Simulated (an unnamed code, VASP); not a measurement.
Si4Se3: VASP beside the unnamed code

```xyz
7
Lattice="-3.5808 3.5808 3.6076 3.5808 -3.5808 3.6076 3.5808 3.5808 -3.6076" Properties=species:S:1:pos:R:3 pbc="T T T"
Si   -1.8861    3.5808    2.9223
Si    1.8861    3.5808    2.9223
Si    3.5808   -1.8861    2.9223
Si    3.5808    1.8861    2.9223
Se    0.0000    3.5808    1.3309
Se    3.5808    0.0000    1.3309
Se    0.0000    0.0000    4.5269
```

Alike in both runs: task relaxation of cell and atoms; functional PBE; k mesh 6 × 6 × 6; occupations gaussian, width 0.1 eV; no spin polarisation.

|  | VASP | unnamed code |
| --- | --- | --- |
| version | VASP 6.6.1 | unnamed code |
| potentials or method | VASP PAW PBE potentials, release 64 (Si, Se) | scalar-relativistic, plane waves, PAW |
| plane-wave cutoff (eV) | 600 | 420 |
| valence electrons in the cell | 34 | 64 |

```csv
,VASP,unnamed code,unnamed code less VASP
"gap on the k mesh at the Fermi level, each at its own relaxed structure (eV)",none,none,-
relaxed volume (Å³/atom),27.14,27.13,-0.010
relaxed length of the cell vector where the two differ most in proportion (Å),6.289,6.288,-0.0012
```

A gap of «none» marks a metal or a gap that the smearing closes. VASP's potentials hold 34 valence electrons a cell and the unnamed code's 64, so a difference there can come from the potentials and not from the codes.

Time and hardware:

- unnamed code: 272 s of wall time on 1 thread of an Intel Xeon at 2.5 GHz (Skylake/Cascade Lake), started by `dft run input.yaml --threads 1 --pin off --max-ram 2560MiB --backend cpu --events-out ev --progress --plain --runs-dir out`.

Each time is that of a single run on a host shared with other jobs, which can slow it. The unnamed code's time covers its whole relaxation, of 7 steps. The unnamed code was a development build.
